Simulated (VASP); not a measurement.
Crystal: MgI2.

```
Mg I
1.0
     4.15370    0.00000    0.00000
    -2.07685    3.59721    0.00000
     0.00000    0.00000    6.86200
Mg I
1 2
Direct
  0.00000 0.00000 0.00000
  0.33333 0.66667 0.75763
  0.66667 0.33333 0.24237
```

- Program: VASP 6.6.1
- Task: relaxation of cell and atoms
- Functional: PBE
- Potentials or basis: VASP PAW PBE potentials, release 64 (Mg, I)
- Cutoff: 600 eV
- k mesh: 6 × 6 × 4
- Occupations: gaussian, width 0.02 eV
- Spin: no spin polarisation

At the start: pressure 1.2 GPa; volume 34.18 Å³/atom.

Question: How do energy, volume and symmetry change on relaxing?

Answer: Over 22 steps the energy falls by 14.3 meV/atom and the volume is 40.13 Å³/atom (+17.4 %); space group P-3m1 (No. 164, to 0.1 Å) before and after.

Step by step:
| step | energy change (eV) | largest force (eV/Å) | pressure (GPa) | volume (Å³) |
| --- | --- | --- | --- | --- |
| 1 | 0.0000 | 0.0281 | 1.21 | 102.53 |
| 2 | -0.0150 | 0.1555 | 0.06 | 106.40 |
| 3 | -0.0150 | 0.1640 | 0.01 | 106.60 |
| 4 | -0.0177 | 0.1473 | 0.01 | 107.01 |
| 5 | -0.0244 | 0.0983 | 0.01 | 108.25 |
| 6 | -0.0324 | 0.0043 | 0.05 | 110.75 |
| 7 | -0.0300 | 0.1798 | 0.25 | 115.82 |
| 8 | -0.0339 | 0.0866 | 0.15 | 113.05 |
| 9 | -0.0370 | 0.0459 | 0.01 | 114.26 |
| 10 | -0.0399 | 0.0417 | -0.27 | 116.92 |
| 11 | -0.0420 | 0.0201 | -0.03 | 116.59 |
| 12 | -0.0421 | 0.0143 | 0.03 | 116.49 |
| 13 | -0.0421 | 0.0137 | 0.04 | 116.49 |
| 14 | -0.0421 | 0.0134 | 0.03 | 116.64 |
| 15 | -0.0423 | 0.0126 | 0.03 | 117.12 |
| 16 | -0.0426 | 0.0103 | 0.02 | 118.07 |
| 17 | -0.0429 | 0.0050 | 0.01 | 119.98 |
| 18 | -0.0429 | 0.0039 | 0.01 | 120.33 |
| 19 | -0.0428 | 0.0009 | -0.06 | 120.62 |
| 20 | -0.0429 | 0.0032 | -0.01 | 120.42 |
| 21 | -0.0429 | 0.0127 | 0.04 | 120.23 |
| 22 | -0.0429 | 0.0001 | 0.00 | 120.38 |

Final structure:
```xyz
3
Lattice="4.2043 0.0000 0.0000 -2.1022 3.6410 0.0000 0.0000 0.0000 7.8639" Properties=species:S:1:pos:R:3 pbc="T T T"
Mg    0.0000    0.0000    0.0000
I     0.0000    2.4274    6.1920
I     2.1022    1.2137    1.6718
```

Caveat: the volume moved by over 15 % at a fixed basis, so the end points are rough; this functional lacks dispersion, which binds layers or chains, so the pressure and a relaxed spacing across them are unreliable.

Cost: the PBE cell relaxation behind this (3 atoms in its input) needed 7.2 min (wall time) on one MPI rank of Intel Xeon 8481C. The command was `mpirun -np 1 vasp_std > vasp.out`. The host was shared with other jobs, which can slow a run.
